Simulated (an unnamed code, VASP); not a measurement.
**Al5As in VASP and in the unnamed code**

```
CELL_PARAMETERS angstrom
4.31543 0.00000 0.00000
-2.15772 3.73727 0.00000
0.00000 0.00000 10.37728
ATOMIC_POSITIONS crystal
Al 0.33333 0.66667 0.00000
Al 0.33333 0.66667 0.24384
Al 0.33333 0.66667 0.75616
Al 0.66667 0.33333 0.00000
Al 0.33333 0.66667 0.50000
As 0.66667 0.33333 0.50000
```

Alike in both runs: functional PBE; k mesh 12 × 12 × 4; occupations gaussian, width 0.1 eV; no spin polarisation.

The unnamed code relaxed the structure, and its values are those at the end. VASP's run is a single point on that final structure, the one shown.

|  | VASP | unnamed code |
| --- | --- | --- |
| version | VASP 6.6.1 | unnamed code |
| potentials or method | VASP PAW PBE potentials, release 64 (Al, As) | scalar-relativistic, plane waves, PAW |
| plane-wave cutoff (eV) | 520 | 420 |
| valence electrons in the cell | 20 | 30 |

```csv
,VASP,unnamed code,unnamed code less VASP
gap on the k mesh at the Fermi level (eV),none,none,-
pressure (GPa),0.0,0.0,-0.01
```

A gap of «none» marks a metal or a gap that the smearing closes. VASP's potentials hold 20 valence electrons a cell and the unnamed code's 30, so a difference there can come from the potentials and not from the codes.

Cost of the runs:

|  | VASP | unnamed code |
| --- | --- | --- |
| wall time | not given | 73 s |
| run on | 1 core | 1 thread |
| processor | Intel Xeon Platinum 8488C (Sapphire Rapids) | Arm Neoverse V1 |
| launch command | `mpirun -np 1 vasp_std > vasp.out` | `dft run input.yaml --threads 1 --pin off --max-ram 2560MiB --backend cpu --events-out ev --progress --plain --runs-dir out` |

Each run was timed once on a shared host, so it is rough. The unnamed code's time covers its whole relaxation, of 3 steps. The unnamed code was a development build. These times show the scale of the cost.
